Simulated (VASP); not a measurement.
# Ti2C in VASP: a series of runs

Ti2C is run at these levels: PBEsol; tasks: single point.

Program: VASP 6.6.1. These are calculated values, not measurements. Logs are shortened: lines on timing, memory, paths and dates and some standing lists are left out, and cuts for length are marked.

### 1 The cell of the first run

The structure is trigonal, space group R-3m (No. 166). The conventional cell has a = 3.061 Å, b = 3.061 Å, c = 14.344 Å, α = 90.00°, β = 90.00°, γ = 120.00°. Within 2.8 Å of Ti (site symmetry 3m) lie 3 C at 2.10 Å. C (site symmetry -3m) has 6 Ti at 2.10 Å within 2.8 Å.

### 2 Single point, PBEsol (volume scaled by 0.98)

Input file INCAR:

```
SYSTEM = Ti2C
PREC     = Accurate       ! precision mode
ENCUT    = 520            ! plane-wave cutoff, eV
EDIFF    = 1E-6           ! SCF threshold, eV
ISMEAR   = -1             ! smearing method
SIGMA    = 0.05           ! smearing width, eV
LREAL    = .FALSE.        ! projectors in reciprocal space
LASPH    = .TRUE.         ! aspherical terms in the spheres
NELM     = 60             ! most SCF steps
ALGO     = Normal         ! electronic algorithm
ISIF     = 2              ! what is computed and relaxed
LWAVE    = .FALSE.        ! write WAVECAR
LCHARG   = .TRUE.         ! write CHGCAR
GGA      = PS             ! functional
LELF     = .TRUE.         ! ELF
LVHAR    = .TRUE.       
NBANDS   = 21             ! bands
```

Input file KPOINTS:

```
regular mesh
0
G
  10 10 10
  0 0 0
```

Input file POSCAR:

```
Ti2C
1.0
    1.5303576132      0.8835523799      4.7814616989
   -1.5303576132      0.8835523799      4.7814616989
    0.0000000000     -1.7671047599      4.7814616989
Ti C
2 1
Direct
    0.7545021700      0.7545021700      0.7545021700
    0.2454978300      0.2454978300      0.2454978300
    0.5000000000      0.5000000000      0.5000000000
```

Potentials or basis: VASP PAW PBE potentials, release 64 (Ti_sv, C).

Launch:

```sh
cat potpaw_PBE.64/Ti_sv/POTCAR potpaw_PBE.64/C/POTCAR > POTCAR
mpirun -np 1 vasp_std > vasp.out
```

OUTCAR:

```text
SYSTEM = Ti2C
   PREC = Accurate
   ENCUT = 520
   EDIFF = 1E-6
   ISMEAR = -1
   LREAL = .FALSE.
   LASPH = .TRUE.
   NELM = 60
   ISIF = 2
   GGA = PS

 ion  position               nearest neighbor table
   1  0.755  0.755  0.755-   3 2.10   3 2.10   3 2.10   2 2.87   2 2.87   2 2.87
   2  0.245  0.245  0.245-   3 2.10   3 2.10   3 2.10   1 2.87   1 2.87   1 2.87
   3  0.500  0.500  0.500-   2 2.10   2 2.10   1 2.10   1 2.10   2 2.10   1 2.10

  LATTYP: Found a trigonal (rhomboedric) cell.
 ALAT       =     5.0975518840
 COS(alpha) =     0.8197428323

  Lattice vectors:

 A1 = (   1.5303576132,   0.8835523799,   4.7814616989)
 A2 = (  -1.5303576132,   0.8835523799,   4.7814616989)
 A3 = (   0.0000000000,  -1.7671047599,   4.7814616989)

Analysis of symmetry for initial positions (statically):
=====================================================================
 Subroutine PRICEL returns:
 Original cell was already a primitive cell.

 Routine SETGRP: Setting up the symmetry group for a
 trigonal (rhombohedral) supercell.

 Subroutine GETGRP returns: Found 12 space group operations
 (whereof 12 operations were pure point group operations)
 out of a pool of 12 trial point group operations.

The static configuration has the point symmetry D_3d.

Analysis of symmetry for dynamics (positions and initial velocities):
=====================================================================
 Subroutine PRICEL returns:
 Original cell was already a primitive cell.

 Routine SETGRP: Setting up the symmetry group for a
 trigonal (rhombohedral) supercell.

 Subroutine GETGRP returns: Found 12 space group operations
 (whereof 12 operations were pure point group operations)
 out of a pool of 12 trial point group operations.

The dynamic configuration has the point symmetry D_3d.

 Subroutine INISYM returns: Found 12 space group operations
 (whereof 12 operations are pure point group operations),
 and found     1 'primitive' translations

----------------------------------------------------------------------------------------

                                     Primitive cell

  volume of cell :      38.7916

  direct lattice vectors                    reciprocal lattice vectors
     1.530357613  0.883552380  4.781461699     0.326721020  0.188632469  0.069713689
    -1.530357613  0.883552380  4.781461699    -0.326721020  0.188632469  0.069713689
     0.000000000 -1.767104760  4.781461699     0.000000000 -0.377264937  0.069713689

  length of vectors
     5.097551884  5.097551884  5.097551884     0.383651967  0.383651967  0.383651967

  position of ions in fractional coordinates (direct lattice)
     0.754502170  0.754502170  0.754502170
     0.245497830  0.245497830  0.245497830
     0.500000000  0.500000000  0.500000000

  ion indices of the primitive-cell ions
   primitive index   ion index
                 1           1
                 2           2
                 3           3

----------------------------------------------------------------------------------------

 KPOINTS: regular mesh

Automatic generation of k-mesh.
 Grid dimensions read from file:
 generate k-points for:   10   10   10

 Generating k-lattice:

  Cartesian coordinates                     Fractional coordinates (reciprocal lattice)
     0.032672102  0.018863247  0.006971369     0.100000000 -0.000000000  0.000000000
    -0.032672102  0.018863247  0.006971369    -0.000000000  0.100000000  0.000000000
     0.000000000 -0.037726494  0.006971369     0.000000000  0.000000000  0.100000000

  Length of vectors
     0.038365197  0.038365197  0.038365197

  Shift w.r.t. Gamma in fractional coordinates (k-lattice)
     0.000000000  0.000000000  0.000000000

 Subroutine IBZKPT returns following result:
 ===========================================

 Found    116 irreducible k-points:

 Following reciprocal coordinates:
            Coordinates               Weight
  0.000000  0.000000  0.000000      1.000000
  0.100000 -0.000000  0.000000      6.000000
  0.200000 -0.000000  0.000000      6.000000
  0.300000  0.000000 -0.000000      6.000000
  0.400000  0.000000 -0.000000      6.000000
  0.500000 -0.000000 -0.000000      3.000000
[... 16 lines left out ...]
  0.300000  0.300000 -0.000000      6.000000
  0.400000  0.300000 -0.000000     12.000000
 [... further k-points ...]
   k-points           NKPTS =    116   k-points in BZ     NKDIM =    116   number of bands    NBANDS=     21
   number of dos      NEDOS =    301   number of ions     NIONS =      3
   total plane-waves  NPLWV =  64000
   dimension x,y,z NGX =    40 NGY =   40 NGZ =   40
   dimension x,y,z NGXF=    80 NGYF=   80 NGZF=   80
   ions per type =               2   1
   NGX,Y,Z   is equivalent  to a cutoff of  13.05, 13.05, 13.05 a.u.
   NGXF,Y,Z  is equivalent  to a cutoff of  26.09, 26.09, 26.09 a.u.
 SYSTEM =  Ti2C
   PREC   = accura    normal or accurate (medium, high low for compatibility)
   ISTART =      0    job   : 0-new  1-cont  2-samecut
   ICHARG =      2    charge: 1-file 2-atom 10-const
   ISPIN  =      1    spin polarized calculation?
   LNONCOLLINEAR =      F non collinear calculations
   LSORBIT =      F    spin-orbit coupling
   LASPH  =      T    aspherical Exc in radial PAW
   ENCUT  =  520.0 eV  38.22 Ry    6.18 a.u.   9.48  9.48  9.48*2*pi/ulx,y,z
   NELM   =     60;   NELMIN=  2; NELMDL= -5     # of ELM steps
   EDIFF  = 0.1E-05   stopping-criterion for ELM
   LREAL  =      F    real-space projection
   EDIFFG = 0.1E-04   stopping-criterion for IOM
   NSW    =      0    number of steps for IOM
   IBRION =     -1    ionic relax: 0-MD 1-quasi-New 2-CG
   NFREE  =      0    steps in history (QN), initial steepest desc. (CG)
   ISIF   =      2    stress and relaxation
   ISYM   =      2    0-nonsym 1-usesym 2-fastsym
   POTIM  = 0.5000    time-step for ionic-motion
   TEBEG  =    0.0;   TEEND  =   0.0 temperature during run
   PSTRESS=    0.0 pullay stress
   NELECT =      28.0000    total number of electrons
   NUPDOWN=      -1.0000    fix difference up-down
   EMIN   =  10.00;   EMAX   =-10.00  energy-range for DOS
   EFERMI =   0.00;   METHOD = LEGACY
   ISMEAR =    -1;   SIGMA  =   0.05  broadening in eV -4-tet -1-fermi 0-gaus
   EFERMI_NEDOS =   21; number of points for ismear=-14 and -15
   IALGO  =     38    algorithm
   IMIX   =      4    mixing-type and parameters
     AMIX     =   0.40;   BMIX     =  1.00
     AMIX_MAG =   1.60;   BMIX_MAG =  1.00
  volume/ion in A,a.u.               =      12.93        87.26
  Fermi-wavevector in a.u.,A,eV,Ry     =   1.468526  2.775113 29.341917  2.156570
  Thomas-Fermi vector in A             =   2.584014
   LORBIT       =      0    0 simple, 1 ext, 2 COOP (PROOUT), +10 PAW based schemes
   GGA     = PS    functional components
   LHFCALC =     F    Hartree Fock is set to
   AEXX    =    0.0000 exact exchange contribution
   IVDW    =     0    specifies the selected vdW correction
   LEPSILON=     F    determine dielectric tensor
   LRPA    =     F    only Hartree local field effects (RPA)
 non-spin polarized calculation
  energy-cutoff  :      520.00
  volume of cell :       38.79
 maximum number of plane-waves:      1064
 NGX is ok and might be reduce to    40
   NGX = 19   NGY = 19   NGZ = 19

 number of electron      28.0000002 magnetization

 Free energy of the ion-electron system (eV)
  ---------------------------------------------------
  ext. energy  EPLUGINS =         0.00000000
  ---------------------------------------------------
  free energy    TOTEN  =       -28.42879532 eV

  energy without entropy =      -28.41217795  energy(sigma->0) =      -28.42048663

 E-fermi :   8.4644     XC(G=0): -12.0653

 val. band max:        8.4500594659   @ k =  -0.4000   0.5000   0.4000
 cond. band min:       8.4867527345   @ k =   0.3000   0.2000   0.1000
 fundamental gap:      0.0366932686
 Fermi energy:         8.4644453629

 k-point     1 :       0.0000    0.0000    0.0000
  band No.  band energies     occupation
      1     -48.0009      2.00000
      2     -47.8889      2.00000
      3     -24.7064      2.00000
      4     -24.1470      2.00000
      5     -24.1470      2.00000
      6     -24.0961      2.00000
[... 13 lines left out ...]
     20      11.5463      0.00000
     21      12.6302      0.00000

 k-point     2 :       0.1000   -0.0000    0.0000
  band No.  band energies     occupation
      1     -47.9937      2.00000
      2     -47.8870      2.00000
      3     -24.6879      2.00000
      4     -24.1839      2.00000
      5     -24.1553      2.00000
      6     -24.1034      2.00000
[... 13 lines left out ...]
     20      11.6135      0.00000
     21      12.8146      0.00000

 k-point     3 :       0.2000   -0.0000    0.0000
  band No.  band energies     occupation
      1     -47.9739      2.00000
      2     -47.8826      2.00000
      3     -24.6370      2.00000
      4     -24.2761      2.00000
      5     -24.1922      2.00000
      6     -24.1770      2.00000
[... 13 lines left out ...]
     20      11.8181      0.00000
     21      13.2612      0.00000

 k-point     4 :       0.3000    0.0000   -0.0000
  band No.  band energies     occupation
      1     -47.9469      2.00000
      2     -47.8796      2.00000
      3     -24.5687      2.00000
      4     -24.3871      2.00000
      5     -24.2964      2.00000
      6     -24.2036      2.00000
[... 13 lines left out ...]
     20      11.8853      0.00000
     21      13.7668      0.00000

 k-point     5 :       0.4000    0.0000   -0.0000
  band No.  band energies     occupation
      1     -47.9202      2.00000
      2     -47.8820      2.00000
      3     -24.5251      2.00000
      4     -24.4663      2.00000
      5     -24.3525      2.00000
      6     -24.2317      2.00000
[... 13 lines left out ...]
     20      11.8897      0.00000
     21      12.9254      0.00000

 k-point     6 :       0.5000   -0.0000   -0.0000
  band No.  band energies     occupation
      1     -47.9049      2.00000
      2     -47.8881      2.00000
      3     -24.5348      2.00000
      4     -24.4835      2.00000
      5     -24.3335      2.00000
      6     -24.2813      2.00000
[... 13 lines left out ...]
     20      12.0893      0.00000
     21      12.1605      0.00000

 k-point     7 :       0.1000    0.1000    0.0000
  band No.  band energies     occupation
      1     -47.9930      2.00000
      2     -47.8877      2.00000
      3     -24.6846      2.00000
      4     -24.1799      2.00000
      5     -24.1601      2.00000
      6     -24.1183      2.00000
[... 13 lines left out ...]
     20      11.6237      0.00000
     21      12.8214      0.00000
[... 291 lines left out ...]
      1     -47.8988      2.00000
      2     -47.8866      2.00000
      3     -24.5049      2.00000
      4     -24.4845      2.00000
      5     -24.3834      2.00000
      6     -24.3201      2.00000
[... 13 lines left out ...]
     20      12.4928      0.00000
     21      13.4473      0.00000

 k-point    21 :      -0.3000    0.2000    0.0000
  band No.  band energies     occupation
      1     -47.9144      2.00000
      2     -47.8785      2.00000
      3     -24.5153      2.00000
      4     -24.4517      2.00000
      5     -24.3890      2.00000
      6     -24.2903      2.00000
[... 13 lines left out ...]
     20      12.9352      0.00000
     21      13.1855      0.00000

 k-point    22 :      -0.2000    0.2000    0.0000
  band No.  band energies     occupation
      1     -47.9365      2.00000
      2     -47.8761      2.00000
      3     -24.5552      2.00000
      4     -24.3774      2.00000
      5     -24.3725      2.00000
      6     -24.2227      2.00000
[... 13 lines left out ...]
     20      13.0678      0.00000
     21      13.1644      0.00000

 k-point    23 :       0.3000    0.3000   -0.0000
  band No.  band energies     occupation
      1     -47.9458      2.00000
      2     -47.8808      2.00000
      3     -24.5961      2.00000
      4     -24.4401      2.00000
      5     -24.2541      2.00000
      6     -24.2328      2.00000
[... 13 lines left out ...]
     20      11.8785      0.00000
     21      13.0930      0.00000

 k-point    24 :       0.4000    0.3000   -0.0000
  band No.  band energies     occupation
      1     -47.9303      2.00000
      2     -47.8795      2.00000
      3     -24.5837      2.00000
      4     -24.5017      2.00000
      5     -24.2919      2.00000
      6     -24.2360      2.00000
[... 13 lines left out ...]
     20      12.3411      0.00000
     21      13.1027      0.00000

 [... further k-points ...]
[... 5 lines left out ...]
  --------------------------------------------------------------------------------------
  -------------------------------------------------------------------------------------
  Total       -0.2234800     -0.2234800     -0.1070946      0.0000000      0.0000000      0.0000000
  in kB       -9.2302216     -9.2302216     -4.4232452      0.0000000      0.0000000      0.0000000
  external PRESSURE =      -7.6278961 kB  Pullay stress =       0.0000000 kB

 VOLUME and BASIS-vectors are now :
 -----------------------------------------------------------------------------
  energy-cutoff  :      520.00
  volume of cell :       38.79
      direct lattice vectors                 reciprocal lattice vectors
     1.530357613  0.883552380  4.781461699     0.326721020  0.188632469  0.069713689
    -1.530357613  0.883552380  4.781461699    -0.326721020  0.188632469  0.069713689
     0.000000000 -1.767104760  4.781461699     0.000000000 -0.377264937  0.069713689

 POSITION                                       TOTAL-FORCE (eV/Angst)
 -----------------------------------------------------------------------------------
      0.00000     -0.00000     10.82287         0.000000      0.000000     -0.057620
      0.00000     -0.00000      3.52152         0.000000     -0.000000      0.057620
      0.00000     -0.00000      7.17219         0.000000     -0.000000      0.000000
 -----------------------------------------------------------------------------------
    total drift:                                0.000000      0.000000     -0.000000

  FREE ENERGIE OF THE ION-ELECTRON SYSTEM (eV)
  ---------------------------------------------------
  free  energy   TOTEN  =       -28.4287953175 eV

  energy  without entropy=      -28.4121779521  energy(sigma->0) =      -28.42048663
```

Run time: 86 s. Hardware: 1 thread of Intel Xeon 6975P-C (Granite Rapids), shared host; peak memory 0.28 GiB.

Results:

- Free energy: -28.4288 eV
- Pressure: -0.8 GPa
- Largest force: 0.058 eV/Å
- Band gap on the k mesh: zero (band 14 reaches 9.08 eV, above the bottom of band 15 at 8.26 eV)

Forces in eV/Å, atoms in the order of the input:
```
Ti   0.000  0.000 -0.058
Ti   0.000  0.000  0.058
C    0.000  0.000  0.000
```

Stress tensor (GPa, compression positive):
```
-0.92  0.00  0.00
 0.00 -0.92  0.00
 0.00  0.00 -0.44
```

Levels at points of the mesh, in eV from the Fermi level:
| k point | band 12 | band 13 | band 14 | band 15 | band 16 | band 17 |
| --- | --- | --- | --- | --- | --- | --- |
| (0.00, 0.00, 0.00) | -2.60 | -2.00 | 0.48 | 0.48 | 1.02 | 1.98 |
| (0.50, 0.00, 0.00) | -2.47 | -1.31 | -0.97 | 0.13 | 1.88 | 2.75 |
| (0.50, 0.50, 0.00) | -2.65 | -1.71 | -0.87 | 0.91 | 2.54 | 2.94 |
| (0.50, 0.50, 0.50) | -2.44 | -0.89 | 0.14 | 0.87 | 0.87 | 1.80 |

Caveat: the PAW data sets were made with another functional, which shifts forces and pressure a little.

[end of part 1 of 2]
